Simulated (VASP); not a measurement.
Here is a VASP 6.6.1 calculation.

INCAR

```
ALGO = Normal ; EDIFF = 1E-7
EDIFFG = -0.002 ; ENCUT = 500
GGA_COMPAT = False ; IBRION = 2
ISIF = 3 ; ISMEAR = 0
LASPH = True ; LCHARG = False
LREAL = False ; LWAVE = False
NELM = 120 ; NELMIN = 4
NSW = 100 ; PREC = Accurate
PSTRESS = 500.0 ; SIGMA = 0.1
```

Contents of KPOINTS:

```
k-points
0
Gamma
  18 18 18
```

The input POSCAR:

```
Hf
1.0
   -1.5734800921      1.5734800921      1.5734800921
    1.5734800921     -1.5734800921      1.5734800921
    1.5734800921      1.5734800921     -1.5734800921
Hf
1
Direct
    0.0000000000      0.0000000000      0.0000000000
```

Potentials or basis: VASP PAW LDA potentials, release 64 (Hf_pv).

The run is started by

```bash
$ cat potpaw_LDA.64/Hf_pv/POTCAR > POTCAR
$ mpirun -np 1 vasp_std > vasp.out
```

Question: Estimate the relaxed volume.

Answer: 15.50 Å³/atom.

Question: Estimate the band gap on the k mesh.

Answer: Zero (bands 5 and 6 overlap by 2.74 eV).

Question: What does it give for the relaxed cell?

Answer: a = 2.721 Å, b = 2.721 Å, c = 2.721 Å, α = 109.47°, β = 109.47°, γ = 109.47°.

Final structure:
```
CELL_PARAMETERS angstrom
-1.57077 1.57077 1.57077
1.57077 -1.57077 1.57077
1.57077 1.57077 -1.57077
ATOMIC_POSITIONS crystal
Hf 0.00000 0.00000 0.00000
```

Caveat: the cell is relaxed towards a set pressure, so the run minimises the enthalpy, not the energy; spin-orbit coupling is left out, which moves the levels of the heavy elements. LDA usually gives volumes a few per cent too small.

The LDA cell relaxation behind this took 46 s (wall time) on one MPI rank of Intel Xeon 8481C. The host was shared with other jobs.
